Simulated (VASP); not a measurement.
Write the native input for VASP 6.6.1 that does the following.

```
Task                   : single point
Functional             : PBE
Potentials or basis    : VASP PAW PBE potentials, release 64 (Cs_sv, I)
Cutoff                 : 520 eV
k mesh                 : 6 × 6 × 6
Occupations            : fermi-dirac, width 0.02 eV
Spin                   : no spin polarisation
Dipole correction      : no
Further INCAR settings : ALGO = Fast; EDIFF = 1e-07; NBANDS = 15
```

The structure of CsI lies in POSCAR:

```
CsI
1.0
    4.6081404514      0.1320232239      0.0000000000
    0.1320232239      4.6081404514      0.0000000000
    0.0000000000      0.0000000000      4.6081404514
Cs I
1 1
Direct
    0.0000000000      0.0000000000      0.0000000000
    0.5000000000      0.5000000000      0.5000000000
```

This cell differs from its parent crystal: shear xy strain +5.7%.

One way to write it, as run:

INCAR

```
SYSTEM = CsI
PREC = Accurate
ENCUT = 520
EDIFF = 1E-7
ISMEAR = -1
SIGMA = 0.02
LREAL = .FALSE.
LASPH = .TRUE.
NELM = 100
ALGO = Fast
ISIF = 2
LWAVE = .FALSE.
LCHARG = .FALSE.
GGA = PE
NBANDS = 15
```

KPOINTS

```
Automatic mesh
0
G
  6 6 6
  0 0 0
```

Potentials or basis: VASP PAW PBE potentials, release 64 (Cs_sv, I).

Launch:

```bash
$ cat potpaw_PBE.64/Cs_sv/POTCAR potpaw_PBE.64/I/POTCAR > POTCAR
$ mpirun -np 1 vasp_std > vasp.out
```

Results of the run:

```yaml
Pressure: 0.5 GPa
Band_gap_on_the_k_mesh: 3.79 eV (least direct gap 3.88 eV)
```

Caveat: the cell differs from its parent crystal (shear xy strain +5.7%); spin-orbit coupling is left out, which moves the levels of the heavy elements.

Wall time 39 s on 1 thread of AMD EPYC 9R45 96-Core Processor (Zen 5), with other jobs on the host, peak memory 0.22 GiB.
